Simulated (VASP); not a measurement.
# K3SeF (Pm-3m) in VASP: vibrations by perturbation theory with LDA

Aim: the vibrations by perturbation theory of K3SeF with LDA.

Program: VASP 6.6.1. These are calculated values, not measurements. Logs are shortened: lines on timing, memory, paths and dates and some standing lists are left out, and cuts for length are marked.

### 1 The cell of the first run

It takes space group Pm-3m (No. 221, cubic). Conventional cell: a = 5.057 Å, b = 5.057 Å, c = 5.057 Å, α = 90.00°, β = 90.00°, γ = 90.00°. Se (site symmetry m-3m) has 12 K at 3.58 Å and 8 F at 4.38 Å within 4.7 Å. Within 3.3 Å of F (site symmetry m-3m) lie 6 K at 2.53 Å. K (site symmetry 4/mmm) has 2 F at 2.53 Å within 3.3 Å.

### 2 Vibrations by perturbation theory, LDA

INCAR reads:

```
SYSTEM = K3SeF
  PREC = Accurate
  ENCUT = 520
  EDIFF = 1E-8
  ISMEAR = 0
  SIGMA = 0.01
  LREAL = .False.
  LASPH = .True.
  NELM = 100
  ALGO = Normal
  ISIF = 2
  LWAVE = .False.
  LCHARG = .False.
  GGA = CA
  NBANDS = 28
  IBRION = 8
  NSW = 1
  LEPSILON = .True.
```

KPOINTS reads:

```
Automatic mesh
0
Gamma
  6 6 6
  0 0 0
```

POSCAR reads:

```
K3SeF
1.0
    5.0567000000      0.0000000000      0.0000000000
    0.0000000000      5.0567000000      0.0000000000
    0.0000000000      0.0000000000      5.0567000000
Se F K
1 1 3
Direct
    0.0000000000      0.0000000000      0.0000000000
    0.5000000000      0.5000000000      0.5000000000
    0.5000000000      0.5000000000      0.0000000000
    0.5000000000      0.0000000000      0.5000000000
    0.0000000000      0.5000000000      0.5000000000
```

Potentials or basis: VASP PAW LDA potentials, release 64 (Se, F, K_sv).

The run is started by

```bash
cat potpaw_LDA.64/Se/POTCAR potpaw_LDA.64/F/POTCAR potpaw_LDA.64/K_sv/POTCAR > POTCAR
mpirun -np 1 vasp_std > vasp.out
```

OUTCAR:

```text
SYSTEM = K3SeF
   PREC = Accurate
   ENCUT = 520
   EDIFF = 1E-8
   ISMEAR = 0
   LREAL = .False.
   LASPH = .True.
   NELM = 100
   ISIF = 2
   GGA = CA
   IBRION = 8
   NSW = 1
   LEPSILON = .True.

 ion  position               nearest neighbor table
   1  0.000  0.000  0.000-
   2  0.500  0.500  0.500-   3 2.53   4 2.53   5 2.53   3 2.53   4 2.53   5 2.53
   3  0.500  0.500  0.000-   2 2.53   2 2.53   5 3.58   4 3.58   4 3.58   5 3.58   4 3.58   4 3.58
                             5 3.58   5 3.58
   4  0.500  0.000  0.500-   2 2.53   2 2.53   5 3.58   3 3.58   3 3.58   3 3.58   5 3.58   3 3.58
                             5 3.58   5 3.58
   5  0.000  0.500  0.500-   2 2.53   2 2.53   4 3.58   3 3.58   4 3.58   3 3.58   3 3.58   4 3.58
                             3 3.58   4 3.58

  LATTYP: Found a simple cubic cell.
 ALAT       =     5.0567000000

  Lattice vectors:

 A1 = (   5.0567000000,   0.0000000000,   0.0000000000)
 A2 = (   0.0000000000,   5.0567000000,   0.0000000000)
 A3 = (   0.0000000000,   0.0000000000,   5.0567000000)

Analysis of symmetry for initial positions (statically):
=====================================================================
 Subroutine PRICEL returns:
 Original cell was already a primitive cell.

 Routine SETGRP: Setting up the symmetry group for a
 simple cubic supercell.

 Subroutine GETGRP returns: Found 48 space group operations
 (whereof 48 operations were pure point group operations)
 out of a pool of 48 trial point group operations.

The static configuration has the point symmetry O_h .

Analysis of symmetry for dynamics (positions and initial velocities):
=====================================================================
 Subroutine PRICEL returns:
 Original cell was already a primitive cell.

 Routine SETGRP: Setting up the symmetry group for a
 simple cubic supercell.

 Subroutine GETGRP returns: Found 48 space group operations
 (whereof 48 operations were pure point group operations)
 out of a pool of 48 trial point group operations.

The dynamic configuration has the point symmetry O_h .

 Subroutine INISYM returns: Found 48 space group operations
 (whereof 48 operations are pure point group operations),
 and found     1 'primitive' translations

----------------------------------------------------------------------------------------

                                     Primitive cell

  volume of cell :     129.3009

  direct lattice vectors                    reciprocal lattice vectors
     5.056700000  0.000000000  0.000000000     0.197757431  0.000000000  0.000000000
     0.000000000  5.056700000  0.000000000     0.000000000  0.197757431  0.000000000
     0.000000000  0.000000000  5.056700000     0.000000000  0.000000000  0.197757431

  length of vectors
     5.056700000  5.056700000  5.056700000     0.197757431  0.197757431  0.197757431

[... 837 lines left out ...]
------------------------ aborting loop because EDIFF is reached ----------------------------------------

 INTERNAL STRAIN TENSOR  FOR ION    3  DIRECTION 3   (eV/Angst):
 -----------------------------------------------------------------------------
     0.01570  0.00000  0.00000
     0.00000  0.01570  0.00000
     0.00000  0.00000 -0.02531

 MACROSCOPIC STATIC DIELECTRIC TENSOR (including local field effects in DFT)
 ------------------------------------------------------
           3.564012     0.000000    -0.000000
           0.000000     3.564012    -0.000000
           0.000000     0.000000     3.564012
 ------------------------------------------------------

 PIEZOELECTRIC TENSOR (including local field effects)  for field in x, y, z        (e  Angst)
          XX          YY          ZZ          XY          YZ          ZX
  --------------------------------------------------------------------------------
  x     0.00000     0.00000     0.00000     0.00000     0.00000     0.00000
  y     0.00000     0.00000     0.00000     0.00000     0.00000     0.00000
  z     0.00000     0.00000     0.00000     0.00000     0.00000     0.00000

 PIEZOELECTRIC TENSOR (including local field effects)  for field in x, y, z        (C/m^2)
          XX          YY          ZZ          XY          YZ          ZX
  --------------------------------------------------------------------------------
  x     0.00000     0.00000     0.00000     0.00000     0.00000     0.00000
  y     0.00000     0.00000     0.00000     0.00000     0.00000     0.00000
  z     0.00000     0.00000     0.00000     0.00000     0.00000     0.00000

 BORN EFFECTIVE CHARGES (including local field effects) (in |e|, cummulative output)
 ---------------------------------------------------------------------------------
 ion    1
    1    -2.09748     0.00000     0.00000
    2    -0.00000    -2.09748     0.00000
    3     0.00000     0.00000    -2.09748
 ion    2
    1    -1.32218     0.00000     0.00000
    2    -0.00000    -1.32218     0.00000
    3    -0.00000    -0.00000    -1.32218
 ion    3
    1     1.17713    -0.00000     0.00000
    2    -0.00000     1.17713     0.00000
    3    -0.00000     0.00000     1.06540
 ion    4
    1     1.17713     0.00000     0.00000
    2     0.00000     1.06540     0.00000
    3     0.00000    -0.00000     1.17713
 ion    5
    1     1.06540     0.00000    -0.00000
    2     0.00000     1.17713     0.00000
    3     0.00000     0.00000     1.17713

 INTERNAL STRAIN TENSOR FOR ION    5 for displacements in x,y,z  (eV/Angst):
          X           Y           Z          XY          YZ          ZX
  --------------------------------------------------------------------------------
  x     0.00000     0.00000     0.00000     0.00000     0.00000     0.00000
  y     0.00000     0.00000     0.00000     0.00000     0.00000     0.00000
  z     0.00000     0.00000     0.00000     0.00000     0.00000     0.00000

 SECOND DERIVATIVES (NOT SYMMETRIZED)
 ------------------------------------
               1X          1Y          1Z          2X          2Y          2Z          3X          3Y          3Z          4X          4Y          4Z          5X          5Y          5Z
  1X    -0.851627   -0.000000   -0.000000    0.337723    0.000000   -0.000000    0.071346    0.000000    0.000000    0.071346   -0.000000    0.000000    0.371212    0.000000   -0.000000
  1Y    -0.000000   -0.851627   -0.000000    0.000000    0.337723   -0.000000   -0.000000    0.071346    0.000000    0.000000    0.371212    0.000000   -0.000000    0.071346    0.000000
  1Z    -0.000000   -0.000000   -0.851627   -0.000000   -0.000000    0.337723   -0.000000   -0.000000    0.371212   -0.000000    0.000000    0.071346    0.000000   -0.000000    0.071346
  2X     0.340695   -0.000000    0.000000   -3.334072    0.000000   -0.000000    0.174834   -0.000000   -0.000000    0.174834   -0.000000    0.000000    2.643709   -0.000000    0.000000
  2Y    -0.000000    0.340695   -0.000000    0.000000   -3.334072    0.000000   -0.000000    0.174834   -0.000000   -0.000000    2.643709   -0.000000   -0.000000    0.174834   -0.000000
  2Z     0.000000    0.000000    0.340695   -0.000000   -0.000000   -3.334072    0.000000    0.000000    2.643709   -0.000000    0.000000    0.174834    0.000000    0.000000    0.174834
  3X     0.071802    0.000000    0.000000    0.171607    0.000000    0.000000   -0.746238    0.000000    0.000000   -0.287578    0.000000    0.000000    0.790408    0.000000    0.000000
  3Y     0.000000    0.071802    0.000000    0.000000    0.171607    0.000000    0.000000   -0.746238    0.000000    0.000000    0.790408    0.000000    0.000000   -0.287578    0.000000
  3Z     0.000000    0.000000    0.371901    0.000000   -0.000000    2.642352   -0.000000   -0.000000   -4.593845    0.000000   -0.000000    0.789796    0.000000    0.000000    0.789796
  4X     0.071802    0.000000    0.000000    0.171607    0.000000    0.000000   -0.287578    0.000000    0.000000   -0.746238    0.000000    0.000000    0.790408    0.000000    0.000000
  4Y     0.000000    0.371901    0.000000   -0.000000    2.642352    0.000000   -0.000000    0.789796    0.000000    0.000000   -4.593845   -0.000000   -0.000000    0.789796    0.000000
  4Z     0.000000    0.000000    0.071802    0.000000    0.000000    0.171607    0.000000    0.000000    0.790408    0.000000    0.000000   -0.746238    0.000000    0.000000   -0.287578
  5X     0.371901    0.000000    0.000000    2.642352   -0.000000    0.000000    0.789796    0.000000    0.000000    0.789796    0.000000    0.000000   -4.593845    0.000000   -0.000000
  5Y     0.000000    0.071802    0.000000    0.000000    0.171607    0.000000    0.000000   -0.287578    0.000000    0.000000    0.790408    0.000000    0.000000   -0.746238    0.000000
  5Z     0.000000    0.000000    0.071802    0.000000    0.000000    0.171607    0.000000    0.000000    0.790408    0.000000    0.000000   -0.287578    0.000000    0.000000   -0.746238

 Eigenvectors and eigenvalues of the dynamical matrix
 ----------------------------------------------------

   1 f  =    7.788493 THz    48.936547 2PiTHz  259.796174 cm-1    32.210606 meV
             X         Y         Z           dx          dy          dz
      0.000000  0.000000  0.000000    -0.012117    0.000211    0.004255
      2.528350  2.528350  2.528350     0.752600   -0.013135   -0.264286
      2.528350  2.528350  0.000000     0.030179   -0.000527    0.199146
      2.528350  0.000000  2.528350     0.030179    0.009897   -0.010598
      0.000000  2.528350  2.528350    -0.567102   -0.000527   -0.010598
[... 105 lines left out ...]
  15 f/i=    0.004036 THz     0.025361 2PiTHz    0.134637 cm-1     0.016693 meV
             X         Y         Z           dx          dy          dz
      0.000000  0.000000  0.000000    -0.042024   -0.005606    0.604923
      2.528350  2.528350  2.528350    -0.020539   -0.002740    0.295653
      2.528350  2.528350  0.000000    -0.029532   -0.003939    0.424678
      2.528350  0.000000  2.528350    -0.029532   -0.003935    0.425099
      0.000000  2.528350  2.528350    -0.029503   -0.003939    0.425099

--------------------------------------------------------------------------------------------------------

 MACROSCOPIC STATIC DIELECTRIC TENSOR IONIC CONTRIBUTION
 ------------------------------------------------------
          11.366389     0.000000     0.000000
           0.000000    11.366389     0.000000
           0.000000     0.000000    11.366389
 ------------------------------------------------------

 ELASTIC MODULI CONTR FROM IONIC RELAXATION (kBar)
 Direction    XX          YY          ZZ          XY          YZ          ZX
 --------------------------------------------------------------------------------
 XX           0.0000      0.0000      0.0000      0.0000      0.0000      0.0000
 YY           0.0000      0.0000      0.0000      0.0000      0.0000      0.0000
 ZZ           0.0000      0.0000      0.0000      0.0000      0.0000      0.0000
 XY           0.0000      0.0000      0.0000      0.0000      0.0000      0.0000
 YZ           0.0000      0.0000      0.0000      0.0000      0.0000      0.0000
 ZX           0.0000      0.0000      0.0000      0.0000      0.0000      0.0000
 --------------------------------------------------------------------------------

 PIEZOELECTRIC TENSOR IONIC CONTR  for field in x, y, z        (C/m^2)
          XX          YY          ZZ          XY          YZ          ZX
  --------------------------------------------------------------------------------
  x     0.00000     0.00000     0.00000     0.00000     0.00000     0.00000
  y     0.00000     0.00000     0.00000     0.00000     0.00000     0.00000
  z     0.00000     0.00000     0.00000     0.00000     0.00000     0.00000
```

Wall time 27 min (1 thread of AMD EPYC 9R45 (Zen 5), shared host); peak memory 0.69 GiB.

Results:

| Item | Value |
| --- | --- |
| Electronic dielectric tensor (diagonal) | 3.56 |
| Born charges (mean of the diagonal) | Se -2.10; F -1.32; K +1.14 e |
| Highest phonon frequency at Γ, LO-TO splitting left out | 260 cm⁻¹ |

Phonon frequencies in cm⁻¹ (negative: imaginary):
```
              q point                                      frequencies
(0.000, 0.000, 0.000)  0 0 0 56 56 56 65 65 65 135 135 135 260 260 260
```

Electronic dielectric tensor:
```
3.56 0.00 0.00
0.00 3.56 0.00
0.00 0.00 3.56
```

Born effective charge tensors (e):
atom 1, Se
```
-2.10  0.00  0.00
 0.00 -2.10  0.00
 0.00  0.00 -2.10
```
atom 2, F
```
-1.32  0.00  0.00
 0.00 -1.32  0.00
 0.00  0.00 -1.32
```
atom 3, K
```
1.18 0.00 0.00
0.00 1.18 0.00
0.00 0.00 1.07
```
atom 4, K
```
1.18 0.00 0.00
0.00 1.07 0.00
0.00 0.00 1.18
```
atom 5, K
```
1.07 0.00 0.00
0.00 1.18 0.00
0.00 0.00 1.18
```

Caveat: the cell stands under pressure or tension, which shifts response properties.
